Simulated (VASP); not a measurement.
Crystal: FeO.

```
Fe O
1.0
     0.00000    2.15540    2.15540
     2.15540    0.00000    2.15540
     2.15540    2.15540    0.00000
Fe O
1 1
Direct
  0.00000 0.00000 0.00000
  0.50000 0.50000 0.50000
```

Base run:

```yaml
Program: VASP 6.6.1
Functional: PBE
Potentials_or_basis: VASP PAW PBE potentials, release 64 (Fe_sv, O)
Cutoff: 700 eV
k_mesh: 9 × 9 × 9
Occupations: fermi-dirac, width 0.05 eV
Spin: collinear spin, ferromagnetic start
Starting_moments: "[3.0, 0.0] μB"
Fixed_moment: 3 μB
```

Its results: pressure -12.1 GPa; site moments Fe +2.75; O +0.08 μB.

Task: The run is repeated on the same cell with these changes: fixed moment from 3 μB to 6 μB; moments at the start from [3.0, 0.0] to [6.0, 0.0]. What comes out?

Result: Pressure 54.2 GPa; site moments Fe +4.25; O +0.80 μB.

Caveats: the total moment is fixed, so each spin has its own Fermi level and the state may be an excited one; a cell with one magnetic atom can't hold antiferromagnetic order, which such compounds often take; the cell stands under tension (at least some runs); the cell stands under pressure (at least some runs).

Timing: of two timed runs behind this (PBE single point; inputs of 2 atoms), the shorter took 34 s of wall time and the longer 54 s, on one MPI rank of AMD EPYC 7R43 (Zen 3) or AMD EPYC 9R45 (Zen 5). Launch command: `mpirun -np 1 vasp_std > vasp.out`. The hosts were shared with other jobs, which can slow a run.
